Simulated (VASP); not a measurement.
# TaMoSeS3 (an interface model) in VASP: single point with PBEsol+D3(BJ)

Aim: the single point of TaMoSeS3 (an interface model) with PBEsol+D3(BJ).

Everything below comes from runs of VASP 6.6.1. Logs are shortened: lines on timing, memory, paths and dates and some standing lists are left out, and cuts for length are marked.

## Step 1: The cell of the first run

The cell holds layers of an interface, 6 atoms: a = 3.176 Å, b = 3.176 Å, c = 24.520 Å, α = 90.00°, β = 90.00°, γ = 120.00°.

## Step 2: Single point, PBEsol+D3(BJ)

The input, INCAR:

```
PREC     = Accurate       # precision mode
ENCUT    = 400            # plane-wave cutoff, eV
EDIFF    = 1E-6           # SCF threshold, eV
ISMEAR   = 0              # smearing method
SIGMA    = 0.04           # smearing width, eV
LREAL    = False          # projectors in reciprocal space
LASPH    = True           # aspherical terms in the spheres
NELM     = 120            # most SCF steps
ALGO     = Normal         # electronic algorithm
ISIF     = 2              # what is computed and relaxed
LWAVE    = False          # write WAVECAR
LCHARG   = False          # write CHGCAR
LDIPOL   = True         
IDIPOL   = 3            
DIPOL    = 0.5 0.5 0.499
GGA      = PS             # functional
IVDW     = 12             # dispersion correction
NBANDS   = 34             # bands
GGA_COMPAT= False        
NELMDL   = -8
```

The input, KPOINTS:

```
Automatic mesh
0
Gamma
  12 12 1
```

The input, POSCAR:

```
TaMoSeS3
1.0
    3.1756142013      0.0000000000      0.0000000000
   -1.5878071007      2.7501625710      0.0000000000
    0.0000000000      0.0000000000     24.5200000000
S Ta Mo Se
3 1 1 1
Direct
    0.6666666667      0.3333333333      0.3134263158
    0.6666666667      0.3333333333      0.4435017754
    0.3333333333      0.6666666667      0.5542056955
    0.3333333333      0.6666666667      0.3786930904
    0.6666666667      0.3333333333      0.6164823236
    0.3333333333      0.6666666667      0.6859420227
```

Potentials or basis: VASP PAW PBE potentials, release 64 (S, Ta_pv, Mo_sv, Se).

Started as:

```
cat potpaw_PBE.64/S/POTCAR potpaw_PBE.64/Ta_pv/POTCAR potpaw_PBE.64/Mo_sv/POTCAR potpaw_PBE.64/Se/POTCAR > POTCAR
mpirun -np 1 vasp_std > vasp.out
```

OUTCAR:

```text
PREC = Accurate
   ENCUT = 400
   EDIFF = 1E-6
   ISMEAR = 0
   LREAL = False
   LASPH = True
   NELM = 120
   ISIF = 2
   GGA = PS
   IVDW = 12
   NELMDL = -8
 IVDW          = 12

 ion  position               nearest neighbor table
   1  0.667  0.333  0.313-   4 2.43   4 2.43   4 2.43
   2  0.667  0.333  0.444-   4 2.43   4 2.43   4 2.43
   3  0.333  0.667  0.554-   5 2.39   5 2.39   5 2.39
   4  0.333  0.667  0.379-   2 2.43   2 2.43   2 2.43   1 2.43   1 2.43   1 2.43
   5  0.667  0.333  0.616-   3 2.39   3 2.39   3 2.39   6 2.50   6 2.50   6 2.50
   6  0.333  0.667  0.686-   5 2.50   5 2.50   5 2.50

  LATTYP: Found a hexagonal cell.
 ALAT       =     3.1756142013
 C/A-ratio  =     7.7213409582

  Lattice vectors:

 A1 = (   3.1756142013,   0.0000000000,   0.0000000000)
 A2 = (  -1.5878071007,   2.7501625710,   0.0000000000)
 A3 = (   0.0000000000,   0.0000000000,  24.5200000000)

Analysis of symmetry for initial positions (statically):
=====================================================================
 Subroutine PRICEL returns:
 Original cell was already a primitive cell.

 Routine SETGRP: Setting up the symmetry group for a
 hexagonal supercell.

 Subroutine GETGRP returns: Found  6 space group operations
 (whereof  6 operations were pure point group operations)
 out of a pool of 24 trial point group operations.

The static configuration has the point symmetry C_3v.

Analysis of symmetry for dynamics (positions and initial velocities):
=====================================================================
 Subroutine PRICEL returns:
 Original cell was already a primitive cell.

 Routine SETGRP: Setting up the symmetry group for a
 hexagonal supercell.

 Subroutine GETGRP returns: Found  6 space group operations
 (whereof  6 operations were pure point group operations)
 out of a pool of 24 trial point group operations.

The dynamic configuration has the point symmetry C_3v.

 Subroutine INISYM returns: Found  6 space group operations
 (whereof  6 operations are pure point group operations),
 and found     1 'primitive' translations

----------------------------------------------------------------------------------------

                                     Primitive cell

  volume of cell :     214.1443

  direct lattice vectors                    reciprocal lattice vectors
     3.175614201  0.000000000  0.000000000     0.314899713  0.181807434  0.000000000
    -1.587807101  2.750162571  0.000000000     0.000000000  0.363614868  0.000000000
     0.000000000  0.000000000 24.520000000     0.000000000  0.000000000  0.040783034

  length of vectors
     3.175614201  3.175614201 24.520000000     0.363614868  0.363614868  0.040783034

  position of ions in fractional coordinates (direct lattice)
     0.666666667  0.333333333  0.313426316
     0.666666667  0.333333333  0.443501775
     0.333333333  0.666666667  0.554205696
     0.333333333  0.666666667  0.378693090
     0.666666667  0.333333333  0.616482324
     0.333333333  0.666666667  0.685942023

  ion indices of the primitive-cell ions
   primitive index   ion index
                 1           1
                 2           2
                 3           3
                 4           4
                 5           5
                 6           6

----------------------------------------------------------------------------------------

 KPOINTS: Automatic mesh

Automatic generation of k-mesh.
 Grid dimensions read from file:
 generate k-points for:   12   12    1

 Generating k-lattice:

  Cartesian coordinates                     Fractional coordinates (reciprocal lattice)
     0.026241643  0.015150619  0.000000000     0.083333333  0.000000000  0.000000000
     0.000000000  0.030301239  0.000000000     0.000000000  0.083333333  0.000000000
     0.000000000  0.000000000  0.040783034     0.000000000  0.000000000  1.000000000

  Length of vectors
     0.030301239  0.030301239  0.040783034

  Shift w.r.t. Gamma in fractional coordinates (k-lattice)
     0.000000000  0.000000000  0.000000000

 Subroutine IBZKPT returns following result:
 ===========================================

 Found     19 irreducible k-points:

 Following reciprocal coordinates:
            Coordinates               Weight
  0.000000  0.000000  0.000000      1.000000
  0.083333  0.000000  0.000000      6.000000
  0.166667  0.000000  0.000000      6.000000
  0.250000  0.000000  0.000000      6.000000
  0.333333  0.000000  0.000000      6.000000
  0.416667  0.000000  0.000000      6.000000
[... 11 lines left out ...]
  0.333333  0.250000  0.000000     12.000000
  0.333333  0.333333  0.000000      2.000000
   k-points           NKPTS =     19   k-points in BZ     NKDIM =     19   number of bands    NBANDS=     34
   number of dos      NEDOS =    301   number of ions     NIONS =      6
   total plane-waves  NPLWV =  92160
   dimension x,y,z NGX =    24 NGY =   24 NGZ =  160
   dimension x,y,z NGXF=    48 NGYF=   48 NGZF=  320
   ions per type =               3   1   1   1
   NGX,Y,Z   is equivalent  to a cutoff of  12.56, 12.56, 10.85 a.u.
   NGXF,Y,Z  is equivalent  to a cutoff of  25.13, 25.13, 21.70 a.u.
 SYSTEM =  unknown system
   PREC   = accura    normal or accurate (medium, high low for compatibility)
   ISTART =      0    job   : 0-new  1-cont  2-samecut
   ICHARG =      2    charge: 1-file 2-atom 10-const
   ISPIN  =      1    spin polarized calculation?
   LNONCOLLINEAR =      F non collinear calculations
   LSORBIT =      F    spin-orbit coupling
   LASPH  =      T    aspherical Exc in radial PAW
   ENCUT  =  400.0 eV  29.40 Ry    5.42 a.u.   5.18  5.18 39.99*2*pi/ulx,y,z
   NELM   =    120;   NELMIN=  2; NELMDL= -8     # of ELM steps
   EDIFF  = 0.1E-05   stopping-criterion for ELM
   LREAL  =      F    real-space projection
   EDIFFG = 0.1E-04   stopping-criterion for IOM
   NSW    =      0    number of steps for IOM
   IBRION =     -1    ionic relax: 0-MD 1-quasi-New 2-CG
   NFREE  =      0    steps in history (QN), initial steepest desc. (CG)
   ISIF   =      2    stress and relaxation
   ISYM   =      2    0-nonsym 1-usesym 2-fastsym
   POTIM  = 0.5000    time-step for ionic-motion
   TEBEG  =    0.0;   TEEND  =   0.0 temperature during run
   PSTRESS=    0.0 pullay stress
   NELECT =      49.0000    total number of electrons
   NUPDOWN=      -1.0000    fix difference up-down
   EMIN   =  10.00;   EMAX   =-10.00  energy-range for DOS
   EFERMI =   0.00;   METHOD = LEGACY
   ISMEAR =     0;   SIGMA  =   0.04  broadening in eV -4-tet -1-fermi 0-gaus
   EFERMI_NEDOS =   21; number of points for ismear=-14 and -15
   IALGO  =     38    algorithm
   IMIX   =      4    mixing-type and parameters
     AMIX     =   0.40;   BMIX     =  1.00
     AMIX_MAG =   1.60;   BMIX_MAG =  1.00
  volume/ion in A,a.u.               =      35.69       240.85
  Fermi-wavevector in a.u.,A,eV,Ry     =   1.001316  1.892214 13.641671  1.002635
  Thomas-Fermi vector in A             =   2.133730
   LORBIT       =      0    0 simple, 1 ext, 2 COOP (PROOUT), +10 PAW based schemes
   GGA     = PS    functional components
   LHFCALC =     F    Hartree Fock is set to
   AEXX    =    0.0000 exact exchange contribution
   IVDW    =    12    specifies the selected vdW correction
   LEPSILON=     F    determine dielectric tensor
   LRPA    =     F    only Hartree local field effects (RPA)
 non-spin polarized calculation
 Gauss-broadening in eV      SIGMA  =   0.04
  energy-cutoff  :      400.00
  volume of cell :      214.14
 maximum number of plane-waves:      3918
 NGX is ok and might be reduce to    24
   NGX = 11   NGY = 11   NGZ = 79

 dipolmoment           0.000000      0.000000      0.977007 electrons x Angstroem

 number of electron      49.0000001 magnetization

 dipolmoment           0.000000      0.000000     -0.050471 electrons x Angstroem

 Free energy of the ion-electron system (eV)
  ---------------------------------------------------
  ext. energy  EPLUGINS =         0.00000000
  ---------------------------------------------------
  free energy    TOTEN  =       -46.94225592 eV

  energy without entropy =      -46.94029277  energy(sigma->0) =      -46.94127434

 E-fermi :   0.4562     XC(G=0):  -5.9464

 val. band max:        0.4289598244   @ k =   0.4167   0.0833   0.0000
 cond. band min:       0.5852648653   @ k =   0.1667   0.0833   0.0000
 fundamental gap:      0.1563050409
 Fermi energy:         0.4562483469

 k-point     1 :       0.0000    0.0000    0.0000
  band No.  band energies     occupation
      1     -60.5431      2.00000
      2     -34.7826      2.00000
      3     -34.5091      2.00000
      4     -34.5091      2.00000
      5     -33.6477      2.00000
      6     -33.4110      2.00000
[... 26 lines left out ...]
     33       4.2333      0.00000
     34       4.9767      0.00000

 k-point     2 :       0.0833    0.0000    0.0000
  band No.  band energies     occupation
      1     -60.5404      2.00000
      2     -34.7773      2.00000
      3     -34.5358      2.00000
      4     -34.5152      2.00000
      5     -33.6410      2.00000
      6     -33.4458      2.00000
[... 26 lines left out ...]
     33       4.4693      0.00000
     34       5.1517      0.00000

 k-point     3 :       0.1667    0.0000    0.0000
  band No.  band energies     occupation
      1     -60.5332      2.00000
      2     -34.7625      2.00000
      3     -34.6082      2.00000
      4     -34.5316      2.00000
      5     -33.6227      2.00000
      6     -33.5397      2.00000
[... 26 lines left out ...]
     33       5.0141      0.00000
     34       5.5725      0.00000

 k-point     4 :       0.2500    0.0000    0.0000
  band No.  band energies     occupation
      1     -60.5233      2.00000
      2     -34.7421      2.00000
      3     -34.7061      2.00000
      4     -34.5541      2.00000
      5     -33.6654      2.00000
      6     -33.5974      2.00000
[... 26 lines left out ...]
     33       5.5659      0.00000
     34       6.1973      0.00000

 k-point     5 :       0.3333    0.0000    0.0000
  band No.  band energies     occupation
      1     -60.5134      2.00000
      2     -34.8025      2.00000
      3     -34.7217      2.00000
      4     -34.5765      2.00000
      5     -33.7882      2.00000
      6     -33.5721      2.00000
[... 436 lines left out ...]
 k-point    17 :       0.2500    0.2500    0.0000
  band No.  band energies     occupation
      1     -60.5035      2.00000
      2     -34.8259      2.00000
      3     -34.7012      2.00000
      4     -34.6727      2.00000
      5     -33.8173      2.00000
      6     -33.6220      2.00000
[... 26 lines left out ...]
     33       6.6934      0.00000
     34       7.4057      0.00000

 k-point    18 :       0.3333    0.2500    0.0000
  band No.  band energies     occupation
      1     -60.4999      2.00000
      2     -34.8306      2.00000
      3     -34.7114      2.00000
      4     -34.6937      2.00000
      5     -33.8229      2.00000
      6     -33.6721      2.00000
[... 26 lines left out ...]
     33       6.8139      0.00000
     34       7.1446      0.00000

 k-point    19 :       0.3333    0.3333    0.0000
  band No.  band energies     occupation
      1     -60.4985      2.00000
      2     -34.8014      2.00000
      3     -34.7566      2.00000
      4     -34.6910      2.00000
      5     -33.7839      2.00000
      6     -33.7319      2.00000
[... 26 lines left out ...]
     33       7.0914      0.00000
     34       7.1385      0.00000

------------------------ aborting loop because EDIFF is reached ----------------------------------------

 vacuum level on the upper side and lower side of the slab       (xc-potential included)        -0.519         0.500

 Edisp (eV)   -2.03568

 E8    (eV) :    -1.3466

  FORCE on cell =-STRESS in cart. coord.  units (eV):
  Direction    XX          YY          ZZ          XY          YZ          ZX
  --------------------------------------------------------------------------------------
  -------------------------------------------------------------------------------------
  Total       2.58241     2.58241     0.04819    -0.00000     0.00000    -0.00000
  in kB      19.32096    19.32096     0.36053    -0.00000     0.00000    -0.00000
  external pressure =       13.00 kB  Pullay stress =        0.00 kB

 VOLUME and BASIS-vectors are now :
 -----------------------------------------------------------------------------
  energy-cutoff  :      400.00
  volume of cell :      214.14
      direct lattice vectors                 reciprocal lattice vectors
     3.175614201  0.000000000  0.000000000     0.314899713  0.181807434  0.000000000
    -1.587807101  2.750162571  0.000000000     0.000000000  0.363614868  0.000000000
     0.000000000  0.000000000 24.520000000     0.000000000  0.000000000  0.040783034

 POSITION                                       TOTAL-FORCE (eV/Angst)
 -----------------------------------------------------------------------------------
      1.58781      0.91672      7.68521         0.000000     -0.000000     -0.025269
      1.58781      0.91672     10.87466         0.000000     -0.000000      0.022587
     -0.00000      1.83344     13.58912        -0.000000      0.000000     -0.002364
     -0.00000      1.83344      9.28555         0.000000     -0.000000     -0.003011
      1.58781      0.91672     15.11615        -0.000000      0.000000     -0.043410
     -0.00000      1.83344     16.81930        -0.000000      0.000000      0.051468
 -----------------------------------------------------------------------------------
    total drift:                               -0.000000      0.000000     -0.000063

  FREE ENERGIE OF THE ION-ELECTRON SYSTEM (eV)
  ---------------------------------------------------
  free  energy   TOTEN  =       -48.9779365929 eV

  energy  without entropy=      -48.9759734406  energy(sigma->0) =      -48.97695502

 vacuum level on the upper side and lower side of the slab         5.369         6.415
```

Wall time 9.9 min (1 thread of Intel Xeon 8481C, shared host); peak memory 0.37 GiB.

What came out:

| Property | Result |
| --- | --- |
| Free energy | -48.9779 eV |
| Largest force | 0.051 eV/Å |
| Band gap on the k mesh | zero (an odd number of electrons rules out a gap without spin polarisation) |
| Dispersion energy per atom | -0.339 eV |

Forces on the atoms (eV/Å):
```
S    0.000  0.000 -0.025
S    0.000  0.000  0.023
S    0.000  0.000 -0.002
Ta   0.000  0.000 -0.003
Mo   0.000  0.000 -0.043
Se   0.000  0.000  0.051
```

Levels at points of the mesh, in eV from the Fermi level:
| k point | band 21 | band 22 | band 23 | band 24 | band 25 | band 26 | band 27 | band 28 |
| --- | --- | --- | --- | --- | --- | --- | --- | --- |
| (0.00, 0.00, 0.00) | -1.49 | -0.81 | -0.81 | -0.26 | 1.12 | 2.61 | 2.61 | 3.02 |
| (0.50, 0.00, 0.00) | -1.83 | -1.07 | -1.03 | -0.75 | -0.30 | 1.96 | 2.33 | 3.48 |

Caveat: the PAW data sets were made with another functional, which shifts forces and pressure a little; spin-orbit coupling is left out, which moves the levels of the heavy elements; an odd number of electrons without spin polarisation forces a metal; a magnetic or distorted state may lie lower.

The gap in the log of VASP goes by the Fermi energy; the results here count the filled bands.